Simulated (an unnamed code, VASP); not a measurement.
**Two plane-wave programs on YN**

```
CELL_PARAMETERS angstrom
0.00000 2.99023 2.99023
2.99023 0.00000 2.99023
2.99023 2.99023 0.00000
ATOMIC_POSITIONS crystal
Y 0.00000 0.00000 0.00000
N 0.75000 0.75000 0.75000
```

Alike in both runs: task single point; functional PBE; k mesh 2 × 2 × 2; occupations gaussian, width 0.1 eV; no spin polarisation.

|  | VASP | unnamed code |
| --- | --- | --- |
| version | VASP 6.6.1 | unnamed code |
| potentials or method | VASP PAW PBE potentials, release 64 (Y_sv, N), cutoff 600 eV | scalar-relativistic, plane waves, PAW |
| valence electrons in the cell | 16 | 16 |

```csv
,VASP,unnamed code,unnamed code less VASP
gap on the k mesh at the Fermi level (eV),1.05,1.05,+0.005
least direct gap on the mesh (eV),1.80,1.80,+0.004
pressure (GPa),-19.9,-19.8,+0.07
```

With one functional, cell and mesh, what is left measures potentials, basis and numerics.

The k mesh is coarse, so the values compare programs but aren't converged.

Run times:

|  | VASP | unnamed code |
| --- | --- | --- |
| wall time | not given | 1.4 s |
| run on | 1 core | 1 thread |
| processor | Intel Xeon 8259CL | not recorded |
| launch command | `mpirun -np 1 vasp_std > vasp.out` | `dft run input.yaml --threads 1 --pin off --max-ram 1331MiB --backend cpu --events-out ev --progress --plain --runs-dir out` |

Each run was timed once on a host shared with other jobs, which can slow it. A time includes anything else that the run computed. The unnamed code was a development build.
